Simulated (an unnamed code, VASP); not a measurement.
**SiGe3Ru2: VASP beside the unnamed code**

File INCAR:

```
SYSTEM = SiGe3Ru2
PREC = Accurate ; ENCUT = 600
EDIFF = 1E-7 ; ISMEAR = 0
SIGMA = 0.1 ; LREAL = .False.
LASPH = .True. ; NELM = 80
ALGO = Normal ; ISIF = 3
LWAVE = .False. ; LCHARG = .False.
GGA = PE ; IBRION = 2
NSW = 100 ; EDIFFG = -0.01
```

Contents of KPOINTS:

```
Automatic mesh
0
Gamma
  10 10 6
  0 0 0
```

File POSCAR:

```
SiGe3Ru2
1.0
    3.6099792918      0.0000000000      0.0000000000
    0.0000000000      3.6099792918      0.0000000000
    0.0000000000      0.0000000000      7.1919884304
Si Ge Ru
1 3 2
Direct
    0.0000000000      0.0000000000      0.0000000000
    0.5000000000      0.5000000000      0.0000000000
    0.0000000000      0.5000000000      0.3876780497
    0.5000000000      0.0000000000      0.6123219503
    0.0000000000      0.5000000000      0.7664808747
    0.5000000000      0.0000000000      0.2335191253
```

Input for the unnamed code:

```yaml
crystal:
  lattice:
    - [3.6099792918, 0.0, 0.0]
    - [0.0, 3.6099792918, 0.0]
    - [0.0, 0.0, 7.1919884304]
  atoms:
    - { symbol: Si, position: [0.0, 0.0, 0.0] }
    - { symbol: Ge, position: [0.5, 0.5, 0.0] }
    - { symbol: Ge, position: [0.0, 0.5, 0.3876780497] }
    - { symbol: Ge, position: [0.5, 0.0, 0.6123219503] }
    - { symbol: Ru, position: [0.0, 0.5, 0.7664808747] }
    - { symbol: Ru, position: [0.5, 0.0, 0.2335191253] }
basis:
  ecutwfc: 420
kpoints:
  mp_grid: { grid: [10, 10, 6] }
hamiltonian:
  xc: pbe
scf:
  occupations: { method: gaussian, width: 0.1 }
output:
  forces: true
  stress: true
  eigenvalues: true
relax:
  adjacent_minimum: "off"
  f_tol: 0.01
  max_steps: 80
  cell: { stress_tol: 0.05 }
```

Change from the starting cell: species swapped into the Zr2CuSb3 type (P-4m2, No. 115).

Alike in both runs: task relaxation of cell and atoms; functional PBE; k mesh 10 × 10 × 6; occupations gaussian, width 0.1 eV; no spin polarisation.

|  | VASP | unnamed code |
| --- | --- | --- |
| version | VASP 6.6.1 | unnamed code |
| potentials or method | VASP PAW PBE potentials, release 64 (Si, Ge_d, Ru_pv) | scalar-relativistic, plane waves, PAW |
| plane-wave cutoff (eV) | 600 | 420 |
| valence electrons in the cell | 74 | 78 |

```csv
,VASP,unnamed code,unnamed code less VASP
"gap on the k mesh at the Fermi level, each at its own relaxed structure (eV)",none,none,-
relaxed volume (Å³/atom),15.62,15.60,-0.021
relaxed length of the cell vector where the two differ most in proportion (Å),3.613,3.611,-0.0017
```

A gap of «none» marks a metal or a gap that the smearing closes. VASP's potentials hold 74 valence electrons a cell and the unnamed code's 78, so a difference there can come from the potentials and not from the codes.

Time and hardware:

|  | VASP | unnamed code |
| --- | --- | --- |
| wall time | not given | 207 s |
| run on | 1 core | 1 thread |
| processor | Intel Xeon 8259CL | Arm Neoverse V1 |
| launch command | `mpirun -np 1 vasp_std > vasp.out` | `dft run input.yaml --threads 1 --pin off --max-ram 2560MiB --backend cpu --events-out ev --progress --plain --runs-dir out` |

Each run was timed once on a host shared with other jobs, which can slow it. The unnamed code's time covers its whole relaxation, of 4 steps. The unnamed code was a development build.
